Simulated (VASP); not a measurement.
Here is a VASP 6.6.1 calculation.

File INCAR:

```
PREC = Accurate
ENCUT = 420
EDIFF = 1E-6
ISMEAR = 0
SIGMA = 0.04
LREAL = False
LASPH = True
NELM = 120
ALGO = Normal
ISIF = 2
LWAVE = False
LCHARG = False
LDIPOL = True
IDIPOL = 3
DIPOL = 0.5 0.5 0.657
GGA = PE
IVDW = 12
NBANDS = 11
GGA_COMPAT = False
NELMDL = -8
```

Contents of KPOINTS:

```
regular mesh
0
Gamma
  12 12 1
```

File POSCAR:

```
BAs
1.0
    3.3434424891      0.0000000000      0.0000000000
   -1.6717212445      2.8955061317      0.0000000000
    0.0000000000      0.0000000000     21.3200000000
B As
1 1
Direct
    0.3333333333      0.6666666667      0.6577029906
    0.6666666667      0.3333333333      0.6560737973
```

Potentials or basis: VASP PAW PBE potentials, release 64 (B, As).

Command:

```console
$ cat potpaw_PBE.64/B/POTCAR potpaw_PBE.64/As/POTCAR > POTCAR
$ mpirun -np 1 vasp_std > vasp.out
```

Problem. What does it give for the largest force?

Solution. 0.035 eV/Å.

Problem. Predict the dispersion energy per atom.

Solution. -0.134 eV.

Forces on the atoms (eV/Å):
```
B    0.000  0.000 -0.035
As   0.000  0.000  0.035
```

Run time: the PBE+D3(BJ) single point behind this (2 atoms in its input) took 62 s of wall time on one MPI rank of Intel Xeon (Emerald Rapids). The host was shared, so the time is rough.
